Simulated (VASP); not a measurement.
# WS2 (R3m) in VASP: further runs, part 2 of 2

VASP 6.6.1. The steps go on from the part before.

## 4. Single point, PBE (equal xx and yy strain of +3 %)

File INCAR:

```
SYSTEM = WS2
  PREC = Accurate
  ENCUT = 520
  EDIFF = 1E-7
  ISMEAR = -1
  SIGMA = 0.08
  LREAL = .False.
  LASPH = .True.
  NELM = 100
  ALGO = Normal
  ISIF = 2
  LWAVE = .False.
  LCHARG = .True.
  GGA = PE
  LELF = .True.
  LVHAR = .True.
  NBANDS = 20
```

File KPOINTS:

```
regular mesh
0
Gamma
  13 13 13
  0 0 0
```

File POSCAR:

```
WS2
1.0
    1.6263703958      0.9389853858      6.1633300000
   -1.6263703958      0.9389853858      6.1633300000
    0.0000000000     -1.8779707716      6.1633300000
W S
1 2
Direct
    0.0000000000      0.0000000000      0.0000000000
    0.7503000000      0.7503000000      0.7503000000
    0.5810000000      0.5810000000      0.5810000000
```

Potentials or basis: VASP PAW PBE potentials, release 64 (W_sv, S).

Launch:

```sh
> cat potpaw_PBE.64/W_sv/POTCAR potpaw_PBE.64/S/POTCAR > POTCAR
> mpirun -np 1 vasp_std > vasp.out
```

OUTCAR:

```text
SYSTEM = WS2
   PREC = Accurate
   ENCUT = 520
   EDIFF = 1E-7
   ISMEAR = -1
   LREAL = .False.
   LASPH = .True.
   NELM = 100
   ISIF = 2
   GGA = PE

 ion  position               nearest neighbor table
   1  0.000  0.000  0.000-   2 2.43   2 2.43   2 2.43   3 2.46   3 2.46   3 2.46
   2  0.750  0.750  0.750-   1 2.43   1 2.43   1 2.43
   3  0.581  0.581  0.581-   1 2.46   1 2.46   1 2.46

  LATTYP: Found a trigonal (rhomboedric) cell.
 ALAT       =     6.4430901676
 COS(alpha) =     0.8725674134

  Lattice vectors:

 A1 = (   1.6263703958,   0.9389853858,   6.1633300000)
[... 192 lines left out ...]
      6      -6.5787      2.00000
[... 541 lines left out ...]
     19      14.4499      0.00000
     20      14.9272      0.00000

 [... further k-points ...]
[... 5 lines left out ...]
  --------------------------------------------------------------------------------------
  -------------------------------------------------------------------------------------
  Total       -2.0812220     -2.0812220     -0.4412948      0.0000000      0.0000000      0.0000000
  in kB      -59.0451230    -59.0451230    -12.5197154      0.0000000      0.0000000      0.0000000
  external PRESSURE =     -43.5366538 kB  Pullay stress =       0.0000000 kB

 VOLUME and BASIS-vectors are now :
 -----------------------------------------------------------------------------
  energy-cutoff  :      520.00
  volume of cell :       56.47
      direct lattice vectors                 reciprocal lattice vectors
     1.626370396  0.938985386  6.163330000     0.307433043  0.177496550  0.054083318
    -1.626370396  0.938985386  6.163330000    -0.307433043  0.177496550  0.054083318
     0.000000000 -1.877970772  6.163330000     0.000000000 -0.354993100  0.054083318

 POSITION                                       TOTAL-FORCE (eV/Angst)
 -----------------------------------------------------------------------------------
      0.00000      0.00000      0.00000         0.000000     -0.000000     -0.530383
      0.00000      0.00000     13.87304         0.000000     -0.000000     -0.150271
      0.00000      0.00000     10.74268         0.000000      0.000000      0.680655
 -----------------------------------------------------------------------------------
    total drift:                                0.000000      0.000000      0.000079

  FREE ENERGIE OF THE ION-ELECTRON SYSTEM (eV)
  ---------------------------------------------------
  free  energy   TOTEN  =       -23.5872941568 eV

  energy  without entropy=      -23.5872273873  energy(sigma->0) =      -23.58726077
```

OSZICAR:

```text
N       E                     dE             d eps       ncg     rms          rms(c)
DAV:   1     0.197080495801E+03    0.19708E+03   -0.12936E+04  9240   0.129E+03
DAV:   2    -0.146865693571E+02   -0.21177E+03   -0.20491E+03 10756   0.339E+02
DAV:   3    -0.249300223873E+02   -0.10243E+02   -0.10125E+02 11540   0.701E+01
DAV:   4    -0.250840515758E+02   -0.15403E+00   -0.15390E+00 11292   0.931E+00
DAV:   5    -0.250867107914E+02   -0.26592E-02   -0.26591E-02 11572   0.128E+00    0.241E+01
DAV:   6    -0.237907715446E+02    0.12959E+01   -0.77808E+00 10140   0.181E+01    0.987E+00
DAV:   7    -0.236361054556E+02    0.15467E+00   -0.15924E+00  9784   0.710E+00    0.548E+00
DAV:   8    -0.235879148318E+02    0.48191E-01   -0.25688E-01 10780   0.338E+00    0.110E+00
DAV:   9    -0.235874890981E+02    0.42573E-03   -0.96742E-03 11532   0.707E-01    0.498E-01
DAV:  10    -0.235872928167E+02    0.19628E-03   -0.32856E-03 10808   0.394E-01    0.994E-02
DAV:  11    -0.235872713167E+02    0.21500E-04   -0.51726E-04 10352   0.140E-01    0.500E-02
DAV:  12    -0.235872881542E+02   -0.16837E-04   -0.65034E-05 10624   0.591E-02    0.120E-02
DAV:  13    -0.235872940185E+02   -0.58643E-05   -0.13136E-05 10672   0.257E-02    0.722E-03
DAV:  14    -0.235872940816E+02   -0.63134E-07   -0.13573E-06 11452   0.683E-03    0.105E-03
DAV:  15    -0.235872941568E+02   -0.75198E-07   -0.20055E-07 10968   0.288E-03
   1 F= -.23587294E+02 E0= -.23587261E+02  d E =-.667696E-04
```

stdout:

```text
POSCAR found type information on POSCAR W S
 POSCAR found :  2 types and       3 ions
 scaLAPACK will be used
 LDA part: xc-table for (Slater+PW92), standard interpolation
 POSCAR, INCAR and KPOINTS ok, starting setup
 FFT: planning ... GRIDC
 FFT: planning ... GRID_SOFT
 FFT: planning ... GRID
 WAVECAR not read
 entering main loop
```

It took 4.3 min on 1 thread of Intel Xeon 6975P-C (Granite Rapids), shared host; peak memory 0.48 GiB.

What came out:

```yaml
Free_energy: -23.5873 eV
Pressure: -4.4 GPa
Largest_force: 0.681 eV/Å
Band_gap_on_the_k_mesh: 0.96 eV (least direct gap 1.79 eV)
```

Forces in eV/Å, atoms in the order of the input:
```
W    0.000  0.000 -0.530
S    0.000  0.000 -0.150
S    0.000  0.000  0.681
```

Caveat: the cell differs from its parent crystal (equal xx and yy strain of +3 %); the cell stands under tension; spin-orbit coupling is left out, which moves the levels of the heavy elements. A k mesh can miss the band edges.

## 5. Single point, PBE (equal xx and yy strain of -3 %)

File INCAR:

```
PREC = Accurate
ENCUT = 520
EDIFF = 1E-7
ISMEAR = -1
SIGMA = 0.08
LREAL = False
LASPH = True
NELM = 80
ALGO = Normal
ISIF = 2
LWAVE = False
LCHARG = False
GGA = PE
NBANDS = 20
```

File KPOINTS:

```
Automatic mesh
0
Gamma
  13 13 13
```

File POSCAR:

```
WS2
1.0
    1.5316303728      0.8842872080      6.1633300000
   -1.5316303728      0.8842872080      6.1633300000
    0.0000000000     -1.7685744160      6.1633300000
W S
1 2
Direct
    0.0000000000      0.0000000000      0.0000000000
    0.7503000000      0.7503000000      0.7503000000
    0.5810000000      0.5810000000      0.5810000000
```

Launch:

```sh
> cat potpaw_PBE.64/W_sv/POTCAR potpaw_PBE.64/S/POTCAR > POTCAR
> mpirun -np 1 vasp_std > vasp.out
```

It took 19 min on 1 thread of Oxide Virtual Turin-like, shared host; peak memory 0.43 GiB.

Results (log left out):

| Quantity | Value |
| --- | --- |
| Free energy | -23.3927 eV |
| Pressure | 16.4 GPa |
| Largest force | 1.329 eV/Å |
| Band gap on the k mesh | 1.15 eV (least direct gap 2.48 eV) |

Forces on the atoms (eV/Å):
```
W    0.000  0.000 -0.703
S    0.000  0.000  1.329
S    0.000  0.000 -0.626
```

Stress tensor (GPa, compression positive):
```
17.98  0.00  0.00
 0.00 17.98  0.00
 0.00  0.00 13.34
```

Levels at points of the mesh, in eV from the valence-band top:
```
           k point  band 11  band 12  band 13  band 14  band 15  band 16
(0.00, 0.00, 0.00)    -2.00    -1.69    -1.38     2.62     2.62     2.95
```

Caveat: the cell differs from its parent crystal (equal xx and yy strain of -3 %); the cell stands under pressure; spin-orbit coupling is left out, which moves the levels of the heavy elements; forces of over 1 eV/Å act on the atoms, so gaps and moduli don't describe the material at rest.

## 6. Summary

```tsv
cell	gap on the mesh (eV)	pressure (GPa)	largest force (eV/Å)
a = 6.417 Å, angles 27.9°, 3 atoms	1.12	12.1	1.04
a = 6.433 Å, angles 28.7°, 3 atoms	1.06	1.3	0.58
a = 6.443 Å, angles 29.2°, 3 atoms	0.96	-4.4	0.68
a = 6.412 Å, angles 27.6°, 3 atoms	1.15	16.4	1.33
```

Alike in all rows: task single point; level PBE; potentials or basis VASP PAW PBE potentials, release 64 (W_sv, S); no spin polarisation; k mesh 13 × 13 × 13; cutoff (eV) 520; smearing fermi-dirac 0.08 eV.

Caveats: spin-orbit coupling is left out, which moves the levels of the heavy elements; the cell stands under pressure (at least some runs); forces of over 1 eV/Å act on the atoms, so gaps and moduli don't describe the material at rest (at least some runs); the cell stands under tension (at least some runs).

Absolute energies hang on the potentials; compare differences alone.
